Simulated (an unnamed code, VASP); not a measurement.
## Two plane-wave programs on AgO

```xyz
2
Lattice="0.0000 2.2876 2.2876 2.2876 0.0000 2.2876 2.2876 2.2876 0.0000" Properties=species:S:1:pos:R:3 pbc="T T T"
Ag    0.0000    0.0000    0.0000
O     3.4314    3.4314    3.4314
```

Change from the starting cell: strain -0.050 along x and y, -0.050 along z, atoms carried along.

Alike in both runs: task single point; functional PBEsol; k mesh 18 × 18 × 18; occupations gaussian, width 0.15 eV; no spin polarisation.

```csv
,VASP,unnamed code
version,VASP 6.6.1,unnamed code
potentials or method,"VASP PAW PBE potentials, release 64 (Ag, O)","scalar-relativistic, plane waves, PAW"
plane-wave cutoff (eV),520,420
valence electrons in the cell,17,25
```

|  | VASP | unnamed code | unnamed code less VASP |
| --- | --- | --- | --- |
| gap on the k mesh at the Fermi level (eV) | none | none | - |
| pressure (GPa) | 45.8 | 46.1 | +0.33 |

VASP's potentials were made for PBE, not for PBEsol. A gap of «none» marks a metal or a gap that the smearing closes. Both programs put the cell under a high pressure, so it lies far from rest at this level. With one functional, cell and mesh, what is left measures potentials, basis and numerics. VASP's potentials hold 17 valence electrons a cell and the unnamed code's 25, so a difference there can come from the potentials and not from the codes.

Cost of the runs:

|  | VASP | unnamed code |
| --- | --- | --- |
| wall time | not given | 7.6 s |
| run on | 1 core | 1 thread |
| processor | Intel Xeon Platinum 8488C (Sapphire Rapids) | Arm Neoverse V1 |
| launch command | `mpirun -np 1 vasp_std > vasp.out` | `dft run input.yaml --threads 1 --pin off --max-ram 2560MiB --backend cpu --events-out ev --progress --plain --runs-dir out` |

Each run was timed once on a shared host, so it is rough. A run may also have computed things that aren't shown. The unnamed code was a development build. These times show the scale of the cost.
